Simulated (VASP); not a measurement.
Write the native input for VASP 6.6.1 that does the following.

```
Task                   : single point
Functional             : revPBE
Potentials or basis    : VASP PAW PBE potentials, release 64 (Mo_sv)
Cutoff                 : 400 eV
k mesh                 : 1 × 1 × 1
Occupations            : fermi-dirac, width 0.01 eV
Spin                   : collinear spin
Starting moments       : [6.0] μB
Dipole correction      : no
Further INCAR settings : ALGO = Normal; EDIFF = 1e-06; NBANDS = 17; ISYM = 0
```

The structure of Mo lies in POSCAR:

```
Mo
1.0
   14.0000000000      0.0000000000      0.0000000000
    0.0000000000     14.4000000000      0.0000000000
    0.0000000000      0.0000000000     14.8000000000
Mo
1
Direct
    0.5000000000      0.5000000000      0.5000000000
```

These files were run (other wordings do the same):

INCAR

```
SYSTEM = Mo
  PREC = Accurate
  ENCUT = 400
  EDIFF = 1E-6
  ISMEAR = -1
  SIGMA = 0.01
  LREAL = .FALSE.
  LASPH = .TRUE.
  NELM = 200
  ALGO = Normal
  ISIF = 2
  LWAVE = .FALSE.
  LCHARG = .FALSE.
  ISPIN = 2
  MAGMOM = 6
  LORBIT = 11
  LMAXMIX = 4
  GGA = RE
  ISYM = 0
  NBANDS = 17
  GGA_COMPAT = .FALSE.
```

KPOINTS

```
Automatic mesh
0
G
  1 1 1
  0 0 0
```

Potentials or basis: VASP PAW PBE potentials, release 64 (Mo_sv).

Run with:

```console
$ cat potpaw_PBE.64/Mo_sv/POTCAR > POTCAR
$ mpirun -np 1 vasp_gam > vasp.out
```

It gave:

```yaml
Pressure: 0.0 GPa
Band_gap_on_the_k_mesh: 2.75 eV
Net_moment: 6.00 μB per cell
Site_moments: Mo +4.31 μB
Valence_electrons_inside_the_program's_atomic_spheres: Mo 12.24
```

Caveat: the PAW data sets were made with another functional, which shifts forces and pressure a little.

Run time: 8.3 min on 1 thread of Intel Xeon 8481C, on a shared host, peak memory 1.9 GiB.
